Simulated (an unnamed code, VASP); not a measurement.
Fe: VASP beside the unnamed code

The input INCAR:

```
SYSTEM = Fe
ALGO = Normal
EDIFF = 1E-7
ENCUT = 520
GGA = PE
ISIF = 2
ISMEAR = -1
ISPIN = 2
LASPH = .TRUE.
LCHARG = .TRUE.
LELF = .TRUE.
LMAXMIX = 4
LORBIT = 11
LREAL = .FALSE.
LVHAR = .TRUE.
LWAVE = .FALSE.
MAGMOM = 2.1 -2.1
NBANDS = 19
NELM = 150
PREC = Accurate
SIGMA = 0.05
```

File KPOINTS:

```
k-points
0
G
  13 13 7
  0 0 0
```

The input POSCAR:

```
Fe
1.0
   -1.4430000000      1.4430000000      1.4430000000
    1.4430000000     -1.4430000000      1.4430000000
    2.8860000000      2.8860000000      0.0000000000
Fe
2
Direct
    0.0000000000      0.0000000000      0.0000000000
    0.5000000000      0.5000000000      0.5000000000
```

Input for the unnamed code:

```yaml
crystal:
  lattice:
    - [-1.443, 1.443, 1.443]
    - [1.443, -1.443, 1.443]
    - [2.886, 2.886, 0.0]
  atoms:
    - { symbol: Fe, position: [0.0, 0.0, 0.0], spin: 2.1 }
    - { symbol: Fe, position: [0.5, 0.5, 0.5], spin: -2.1 }
magnetization:
  spin_polarized: true
kpoints:
  mp_grid: { grid: [13, 13, 7] }
scf:
  occupations: { method: fermi_dirac, width: 0.05 }
  lower_state_search: "off"
hamiltonian:
  xc: pbe
  pseudopotentials: { kind: paw }
output:
  eigenvalues: false
  eigenstates:
    nscf_kmesh: { grid: [13, 13, 7] }
    top_band: c21
    exchange_couplings: { magnetic: [{ species: Fe }] }
  write_density: true
  write_potential: true
  elf: true
  volumetric_format: npy
```

Alike in both runs: task single point; functional PBE; k mesh 13 × 13 × 7; occupations fermi-dirac, width 0.05 eV; collinear spin.

|  | VASP | unnamed code |
| --- | --- | --- |
| version | VASP 6.6.1 | unnamed code |
| potentials or method | VASP PAW PBE potentials, release 64 (Fe) | PAW with the unnamed code's default frozen-core files, scalar-relativistic |
| plane-wave cutoff (eV) | 520 | 420 |
| valence electrons in the cell | 16 | 32 |

VASP gave:

- net moment per atom (μB): 0.00
- size of the moment on the site where the two differ most (μB): 2.15

Task: Estimate the unnamed code's values.

Result: net moment per atom (μB): 0.00; size of the moment on the site where the two differ most (μB): 2.11.

Site moments also hang on the region over which each program counts them. With one functional, cell and mesh, what is left measures potentials, basis and numerics. VASP's potentials hold 16 valence electrons a cell and the unnamed code's 32, so a difference there can come from the potentials and not from the codes.

Cost of the runs:

- unnamed code: 6.3 min of wall time on 2 threads of an Arm Neoverse V2, started by `dft run input.yaml --threads 2 --pin off --max-ram 6144MiB --backend cpu --events-out ev --progress --plain --runs-dir out`.

Each run was timed once on a host shared with other jobs, which can slow it. A time includes anything else that the run computed. The unnamed code was a development build. These times show the scale of the cost.
